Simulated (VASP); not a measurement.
# Hf2N (I4/mmm) in VASP: further runs

Runs on Hf2N. Level: PBE. Tasks: single point, relaxation of cell and atoms.

Program: VASP 6.6.1. These are calculated values, not measurements. Logs are shortened: lines on timing, memory, paths and dates and some standing lists are left out, and cuts for length are marked.

### 1 The cell of the first run

The structure is tetragonal, space group I4/mmm (No. 139). Conventional cell: a = 2.931 Å, b = 2.931 Å, c = 10.481 Å, α = 90.00°, β = 90.00°, γ = 90.00°. Within 3.3 Å of Hf (site symmetry 4mm) lie 4 N at 2.50 Å and 9 Hf at 2.78 to 3.22 Å. Within 3.3 Å of N (site symmetry 4/mmm) lie 8 Hf at 2.50 Å and 4 N at 2.93 Å.

### 2 Single point, PBE

Contents of INCAR:

```
SYSTEM = Hf2N
PREC = Accurate ; ENCUT = 520
EDIFF = 1E-6 ; ISMEAR = 0
SIGMA = 0.1 ; LREAL = .False.
LASPH = .True. ; NELM = 80
ALGO = Normal ; ISIF = 2
LWAVE = .False. ; LCHARG = .False.
GGA = PE ; NBANDS = 20
```

Contents of KPOINTS:

```
regular mesh
0
Gamma
  8 8 8
  0 0 0
```

Contents of POSCAR:

```
Hf2N
1.0
   -1.4656924532      1.4656924532      5.2407417424
    1.4656924532     -1.4656924532      5.2407417424
    1.4656924532      1.4656924532     -5.2407417424
Hf N
2 1
Direct
    0.6325924817      0.6325924817      0.0000000000
    0.3674075183      0.3674075183      0.0000000000
    0.0000000000      0.0000000000      0.0000000000
```

Potentials or basis: VASP PAW PBE potentials, release 64 (Hf_pv, N).

Started as:

```sh
$ cat potpaw_PBE.64/Hf_pv/POTCAR potpaw_PBE.64/N/POTCAR > POTCAR
$ mpirun -np 1 vasp_std > vasp.out
```

OUTCAR:

```text
SYSTEM = Hf2N
   PREC = Accurate
   ENCUT = 520
   EDIFF = 1E-6
   ISMEAR = 0
   LREAL = .False.
   LASPH = .True.
   NELM = 80
   ISIF = 2
   GGA = PE

 ion  position               nearest neighbor table
   1  0.633  0.633  0.000-   3 2.50   3 2.50   3 2.50   3 2.50   2 2.78   2 3.22   2 3.22   2 3.22
                             2 3.22
   2  0.367  0.367  0.000-   3 2.50   3 2.50   3 2.50   3 2.50   1 2.78   1 3.22   1 3.22   1 3.22
                             1 3.22
   3  0.000  0.000  0.000-   1 2.50   1 2.50   1 2.50   2 2.50   1 2.50   2 2.50   2 2.50   2 2.50

  LATTYP: Found a body centered tetragonal cell.
 ALAT       =     2.9313849064
 C/A-ratio  =     3.5756080554

  Lattice vectors:

 A1 = (  -1.4656924532,   1.4656924532,   5.2407417424)
 A2 = (   1.4656924532,  -1.4656924532,   5.2407417424)
 A3 = (   1.4656924532,   1.4656924532,  -5.2407417424)

Analysis of symmetry for initial positions (statically):
=====================================================================
 Subroutine PRICEL returns:
 Original cell was already a primitive cell.

 Routine SETGRP: Setting up the symmetry group for a
 body centered tetragonal supercell.

 Subroutine GETGRP returns: Found 16 space group operations
 (whereof 16 operations were pure point group operations)
 out of a pool of 16 trial point group operations.

The static configuration has the point symmetry D_4h.

Analysis of symmetry for dynamics (positions and initial velocities):
=====================================================================
 Subroutine PRICEL returns:
 Original cell was already a primitive cell.

 Routine SETGRP: Setting up the symmetry group for a
 body centered tetragonal supercell.

 Subroutine GETGRP returns: Found 16 space group operations
 (whereof 16 operations were pure point group operations)
 out of a pool of 16 trial point group operations.

The dynamic configuration has the point symmetry D_4h.

 Subroutine INISYM returns: Found 16 space group operations
 (whereof 16 operations are pure point group operations),
 and found     1 'primitive' translations

----------------------------------------------------------------------------------------

                                     Primitive cell

  volume of cell :      45.0338

  direct lattice vectors                    reciprocal lattice vectors
    -1.465692453  1.465692453  5.240741742     0.000000000  0.341135686  0.095406342
     1.465692453 -1.465692453  5.240741742     0.341135686  0.000000000  0.095406342
     1.465692453  1.465692453 -5.240741742     0.341135686  0.341135686  0.000000000

  length of vectors
     5.635768159  5.635768159  5.635768159     0.354225812  0.354225812  0.482438713

  position of ions in fractional coordinates (direct lattice)
     0.632592482  0.632592482  0.000000000
     0.367407518  0.367407518  0.000000000
     0.000000000  0.000000000  0.000000000

  ion indices of the primitive-cell ions
   primitive index   ion index
                 1           1
                 2           2
                 3           3

----------------------------------------------------------------------------------------

 KPOINTS: regular mesh

Automatic generation of k-mesh.
 Grid dimensions read from file:
 generate k-points for:    8    8    8

 Generating k-lattice:

  Cartesian coordinates                     Fractional coordinates (reciprocal lattice)
     0.000000000  0.042641961  0.011925793     0.125000000 -0.000000000  0.000000000
     0.042641961  0.000000000  0.011925793    -0.000000000  0.125000000  0.000000000
     0.042641961  0.042641961  0.000000000     0.000000000  0.000000000  0.125000000

  Length of vectors
     0.044278227  0.044278227  0.060304839

  Shift w.r.t. Gamma in fractional coordinates (k-lattice)
     0.000000000  0.000000000  0.000000000

 Subroutine IBZKPT returns following result:
 ===========================================

 Found     59 irreducible k-points:

 Following reciprocal coordinates:
            Coordinates               Weight
  0.000000  0.000000  0.000000      1.000000
  0.125000  0.000000  0.000000      8.000000
  0.250000  0.000000  0.000000      8.000000
  0.375000  0.000000  0.000000      8.000000
  0.500000  0.000000  0.000000      4.000000
  0.125000  0.125000  0.000000      8.000000
[... 16 lines left out ...]
  0.250000  0.125000  0.125000     16.000000
  0.375000  0.125000  0.125000      8.000000
 [... further k-points ...]
   k-points           NKPTS =     59   k-points in BZ     NKDIM =     59   number of bands    NBANDS=     20
   number of dos      NEDOS =    301   number of ions     NIONS =      3
   total plane-waves  NPLWV =  74088
   dimension x,y,z NGX =    42 NGY =   42 NGZ =   42
   dimension x,y,z NGXF=    84 NGYF=   84 NGZF=   84
   ions per type =               2   1
   NGX,Y,Z   is equivalent  to a cutoff of  12.39, 12.39, 12.39 a.u.
   NGXF,Y,Z  is equivalent  to a cutoff of  24.78, 24.78, 24.78 a.u.
 SYSTEM =  Hf2N
   PREC   = accura    normal or accurate (medium, high low for compatibility)
   ISTART =      0    job   : 0-new  1-cont  2-samecut
   ICHARG =      2    charge: 1-file 2-atom 10-const
   ISPIN  =      1    spin polarized calculation?
   LNONCOLLINEAR =      F non collinear calculations
   LSORBIT =      F    spin-orbit coupling
   LASPH  =      T    aspherical Exc in radial PAW
   ENCUT  =  520.0 eV  38.22 Ry    6.18 a.u.  10.48 10.48 10.48*2*pi/ulx,y,z
   NELM   =     80;   NELMIN=  2; NELMDL= -5     # of ELM steps
   EDIFF  = 0.1E-05   stopping-criterion for ELM
   LREAL  =      F    real-space projection
   EDIFFG = 0.1E-04   stopping-criterion for IOM
   NSW    =      0    number of steps for IOM
   IBRION =     -1    ionic relax: 0-MD 1-quasi-New 2-CG
   NFREE  =      0    steps in history (QN), initial steepest desc. (CG)
   ISIF   =      2    stress and relaxation
   ISYM   =      2    0-nonsym 1-usesym 2-fastsym
   POTIM  = 0.5000    time-step for ionic-motion
   TEBEG  =    0.0;   TEEND  =   0.0 temperature during run
   PSTRESS=    0.0 pullay stress
   NELECT =      25.0000    total number of electrons
   NUPDOWN=      -1.0000    fix difference up-down
   EMIN   =  10.00;   EMAX   =-10.00  energy-range for DOS
   EFERMI =   0.00;   METHOD = LEGACY
   ISMEAR =     0;   SIGMA  =   0.10  broadening in eV -4-tet -1-fermi 0-gaus
   EFERMI_NEDOS =   21; number of points for ismear=-14 and -15
   IALGO  =     38    algorithm
   IMIX   =      4    mixing-type and parameters
     AMIX     =   0.40;   BMIX     =  1.00
     AMIX_MAG =   1.60;   BMIX_MAG =  1.00
  volume/ion in A,a.u.               =      15.01       101.30
  Fermi-wavevector in a.u.,A,eV,Ry     =   1.345474  2.542577 24.630635  1.810301
  Thomas-Fermi vector in A             =   2.473384
   LORBIT       =      0    0 simple, 1 ext, 2 COOP (PROOUT), +10 PAW based schemes
   GGA     = PE    functional components
   LHFCALC =     F    Hartree Fock is set to
   AEXX    =    0.0000 exact exchange contribution
   IVDW    =     0    specifies the selected vdW correction
   LEPSILON=     F    determine dielectric tensor
   LRPA    =     F    only Hartree local field effects (RPA)
 non-spin polarized calculation
 Gauss-broadening in eV      SIGMA  =   0.10
  energy-cutoff  :      520.00
  volume of cell :       45.03
 maximum number of plane-waves:      1236
 NGX is ok and might be reduce to    42
   NGX = 21   NGY = 21   NGZ = 21

 number of electron      25.0000001 magnetization

 Free energy of the ion-electron system (eV)
  ---------------------------------------------------
  ext. energy  EPLUGINS =         0.00000000
  ---------------------------------------------------
  free energy    TOTEN  =       -29.19959080 eV

  energy without entropy =      -29.19132049  energy(sigma->0) =      -29.19545565

 E-fermi :   6.0721     XC(G=0): -12.1178

 val. band max:        6.0307796983   @ k =   0.5000   0.2500   0.1250
 cond. band min:       6.0725080856   @ k =   0.2500   0.2500   0.0000
 fundamental gap:      0.0417283872
 Fermi energy:         6.0720960825

 k-point     1 :       0.0000    0.0000    0.0000
  band No.  band energies     occupation
      1     -25.0463      2.00000
      2     -24.0561      2.00000
      3     -24.0561      2.00000
      4     -24.0433      2.00000
      5     -24.0433      2.00000
      6     -23.9126      2.00000
[... 12 lines left out ...]
     19      12.5680      0.00000
     20      12.5690      0.00000

 k-point     2 :       0.1250    0.0000    0.0000
  band No.  band energies     occupation
      1     -25.0052      2.00000
      2     -24.2135      2.00000
      3     -24.1744      2.00000
      4     -24.0536      2.00000
      5     -24.0216      2.00000
      6     -23.9135      2.00000
[... 12 lines left out ...]
     19      11.3583      0.00000
     20      12.0659      0.00000

 k-point     3 :       0.2500    0.0000    0.0000
  band No.  band energies     occupation
      1     -24.9087      2.00000
      2     -24.5650      2.00000
      3     -24.4670      2.00000
      4     -24.0350      2.00000
      5     -23.9815      2.00000
      6     -23.9384      2.00000
[... 12 lines left out ...]
     19      11.1829      0.00000
     20      11.5475      0.00000

 k-point     4 :       0.3750    0.0000    0.0000
  band No.  band energies     occupation
      1     -24.9065      2.00000
      2     -24.8758      2.00000
      3     -24.6568      2.00000
      4     -24.0117      2.00000
      5     -23.9781      2.00000
      6     -23.9458      2.00000
[... 12 lines left out ...]
     19      11.0815      0.00000
     20      12.2960      0.00000

 k-point     5 :       0.5000    0.0000    0.0000
  band No.  band energies     occupation
      1     -25.0317      2.00000
      2     -24.9530      2.00000
      3     -24.6464      2.00000
      4     -24.0013      2.00000
      5     -23.9999      2.00000
      6     -23.9316      2.00000
[... 12 lines left out ...]
     19      11.3972      0.00000
     20      12.5861      0.00000
[... 353 lines left out ...]
      6     -23.9321      2.00000
[... 12 lines left out ...]
     19      13.7312      0.00000
     20      14.4313      0.00000

 k-point    22 :       0.1250    0.1250    0.1250
  band No.  band energies     occupation
      1     -24.8151      2.00000
      2     -24.5444      2.00000
      3     -24.4842      2.00000
      4     -24.4082      2.00000
      5     -24.3947      2.00000
      6     -23.9255      2.00000
[... 12 lines left out ...]
     19      11.8215      0.00000
     20      12.3681      0.00000

 k-point    23 :       0.2500    0.1250    0.1250
  band No.  band energies     occupation
      1     -24.8328      2.00000
      2     -24.7836      2.00000
      3     -24.6336      2.00000
      4     -24.4483      2.00000
      5     -24.3643      2.00000
      6     -23.9517      2.00000
[... 12 lines left out ...]
     19      12.0299      0.00000
     20      12.4789      0.00000

 k-point    24 :       0.3750    0.1250    0.1250
  band No.  band energies     occupation
      1     -24.9532      2.00000
      2     -24.8650      2.00000
      3     -24.6246      2.00000
      4     -24.4321      2.00000
      5     -24.3489      2.00000
      6     -23.9656      2.00000
[... 12 lines left out ...]
     19      12.1877      0.00000
     20      13.3380      0.00000

 [... further k-points ...]
[... 5 lines left out ...]
  --------------------------------------------------------------------------------------
  -------------------------------------------------------------------------------------
  Total       -0.3300763     -0.3300763     -0.4010896      0.0000000      0.0000000     -0.0000000
  in kB      -11.7432012    -11.7432012    -14.2696575      0.0000000      0.0000000     -0.0000000
  external PRESSURE =     -12.5853533 kB  Pullay stress =       0.0000000 kB

 VOLUME and BASIS-vectors are now :
 -----------------------------------------------------------------------------
  energy-cutoff  :      520.00
  volume of cell :       45.03
      direct lattice vectors                 reciprocal lattice vectors
    -1.465692453  1.465692453  5.240741742     0.000000000  0.341135686  0.095406342
     1.465692453 -1.465692453  5.240741742     0.341135686  0.000000000  0.095406342
     1.465692453  1.465692453 -5.240741742     0.341135686  0.341135686  0.000000000

 POSITION                                       TOTAL-FORCE (eV/Angst)
 -----------------------------------------------------------------------------------
      0.00000      0.00000      6.63051         0.000000      0.000000     -0.098213
      0.00000      0.00000      3.85098        -0.000000     -0.000000      0.098213
      0.00000      0.00000      0.00000        -0.000000     -0.000000     -0.000000
 -----------------------------------------------------------------------------------
    total drift:                                0.000000      0.000000     -0.000000

  FREE ENERGIE OF THE ION-ELECTRON SYSTEM (eV)
  ---------------------------------------------------
  free  energy   TOTEN  =       -29.1995908033 eV

  energy  without entropy=      -29.1913204947  energy(sigma->0) =      -29.19545565
```

Run time: 2.4 min. Hardware: 1 thread of Intel Xeon Platinum 8259CL at 2.50GHz (Skylake/Cascade Lake), shared host; peak memory 0.27 GiB.

What came out:

| Item | Value |
| --- | --- |
| Free energy | -29.1996 eV |
| Pressure | -1.3 GPa |
| Largest force | 0.098 eV/Å |
| Band gap on the k mesh | zero (an odd number of electrons rules out a gap without spin polarisation) |

Forces in eV/Å, atoms in the order of the input:
```
Hf   0.000  0.000 -0.098
Hf   0.000  0.000  0.098
N    0.000  0.000  0.000
```

Stress tensor (GPa, compression positive):
```
-1.17  0.00  0.00
 0.00 -1.17  0.00
 0.00  0.00 -1.43
```

Levels at points of the mesh, in eV from the Fermi level:
| k point | band 9 | band 10 | band 11 | band 12 | band 13 | band 14 | band 15 | band 16 | band 17 | band 18 |
| --- | --- | --- | --- | --- | --- | --- | --- | --- | --- | --- |
| (0.00, 0.00, 0.00) | -4.13 | -2.19 | -2.19 | -1.50 | -1.23 | -0.25 | 2.28 | 3.92 | 3.92 | 5.72 |
| (0.50, 0.00, 0.00) | -3.32 | -2.43 | -2.20 | -1.09 | -0.22 | -0.13 | 2.57 | 4.06 | 4.52 | 4.82 |
| (0.50, 0.50, 0.00) | -5.40 | -5.23 | -1.35 | -0.42 | 0.62 | 1.72 | 2.44 | 4.51 | 6.24 | 7.35 |
| (0.50, 0.50, 0.50) | -2.38 | -2.30 | -2.30 | -2.14 | -0.88 | -0.36 | 3.12 | 4.04 | 4.04 | 4.53 |

Caveat: spin-orbit coupling is left out, which moves the levels of the heavy elements.

### 3 Relaxation of cell and atoms, PBE

Contents of INCAR:

```
SYSTEM = Hf2N
PREC = Accurate
ENCUT = 600
EDIFF = 1E-6
ISMEAR = 0
SIGMA = 0.1
LREAL = .FALSE.
LASPH = .TRUE.
NELM = 60
ALGO = Normal
ISIF = 3
LWAVE = .FALSE.
LCHARG = .FALSE.
GGA = PE
IBRION = 2
NSW = 90
EDIFFG = -0.04
```

Contents of KPOINTS:

```
Automatic mesh
0
G
  8 8 8
  0 0 0
```

Contents of POSCAR:

```
Hf2N
1.0
   -1.6612587496      1.6612587496      4.0752753701
    1.6612587496     -1.6612587496      4.0752753701
    1.6612587496      1.6612587496     -4.0752753701
Hf N
2 1
Direct
    0.6650000000      0.6650000000      0.0000000000
    0.3350000000      0.3350000000      0.0000000000
    0.0000000000      0.0000000000      0.0000000000
```

Potentials or basis: VASP PAW PBE potentials, release 64 (Hf_pv, N).

Started as:

```sh
$ cat potpaw_PBE.64/Hf_pv/POTCAR potpaw_PBE.64/N/POTCAR > POTCAR
$ mpirun -np 1 vasp_std > vasp.out
```

It took 10 min on 1 thread of Intel Xeon Platinum 8259CL at 2.50GHz (Skylake/Cascade Lake), shared host; peak memory 0.28 GiB.

It converged, with:

```yaml
Free_energy: -29.1935 eV
Relaxed_volume: 14.88 Å³/atom
Relaxed_cell: a = 5.612 Å, b = 5.612 Å, c = 5.612 Å, α = 149.79°, β = 149.79°, γ = 43.25°
Space_group_after_relaxing_to_0.1_Å: I4/mmm (No. 139)
Energy_gained_by_relaxing: 957.2 meV/atom
Ionic_steps: 13
Pressure_after_relaxing: -0.1 GPa
Largest_force_after_relaxing: 0.021 eV/Å
Band_gap_on_the_k_mesh: zero (an odd number of electrons rules out a gap without spin polarisation)
```

Forces in eV/Å, atoms in the order of the input:
```
Hf   0.000  0.000  0.021
Hf   0.000  0.000 -0.021
N    0.000  0.000  0.000
```

Step by step:
| step | energy change (eV) | largest force (eV/Å) | pressure (GPa) | volume (Å³) |
| --- | --- | --- | --- | --- |
| 1 | 0.0000 | 3.7596 | 9.72 | 44.99 |
| 2 | -1.2748 | 0.9536 | -12.72 | 50.98 |
| 3 | -1.2765 | 1.1909 | -13.54 | 51.34 |
| 4 | -2.1127 | 1.0981 | -14.59 | 50.63 |
| 5 | -2.5886 | 1.0122 | -13.48 | 49.34 |
| 6 | -2.6315 | 0.9363 | -12.44 | 48.91 |
| 7 | -2.8388 | 0.7624 | -2.74 | 45.48 |
| 8 | -2.8542 | 0.6626 | 1.33 | 44.37 |
| 9 | -2.8689 | 0.1869 | 0.65 | 44.47 |
| 10 | -2.8697 | 0.0480 | 0.46 | 44.49 |
| 11 | -2.8709 | 0.0346 | -0.03 | 44.62 |
| 12 | -2.8713 | 0.0222 | -0.48 | 44.74 |
| 13 | -2.8716 | 0.0212 | -0.06 | 44.63 |

Final structure:
```yaml
crystal:
  lattice:
    - [-1.46244, 1.46244, 5.21724]
    - [1.46244, -1.46244, 5.21724]
    - [1.46244, 1.46244, -5.21724]
  atoms:
    - { symbol: Hf, position: [0.63230, 0.63230, 0.00000] }
    - { symbol: Hf, position: [0.36770, 0.36770, 0.00000] }
    - { symbol: N, position: [0.00000, 0.00000, 0.00000] }
```

Levels at points of the mesh, in eV from the Fermi level:
```tsv
k point	band 10	band 11	band 12	band 13	band 14	band 15	band 16
(0.00, 0.00, 0.00)	-2.24	-2.24	-1.51	-1.26	-0.27	2.35	3.96
(0.50, 0.00, 0.00)	-2.43	-2.26	-1.09	-0.22	-0.13	2.57	4.06
(0.50, 0.50, 0.00)	-5.29	-1.35	-0.41	0.63	1.75	2.49	4.58
(0.50, 0.50, 0.50)	-2.36	-2.36	-2.18	-0.87	-0.36	3.20	4.05
```

Caveat: a cell axis changed by over 15 % at a fixed basis, so the end point is rough; spin-orbit coupling is left out, which moves the levels of the heavy elements.
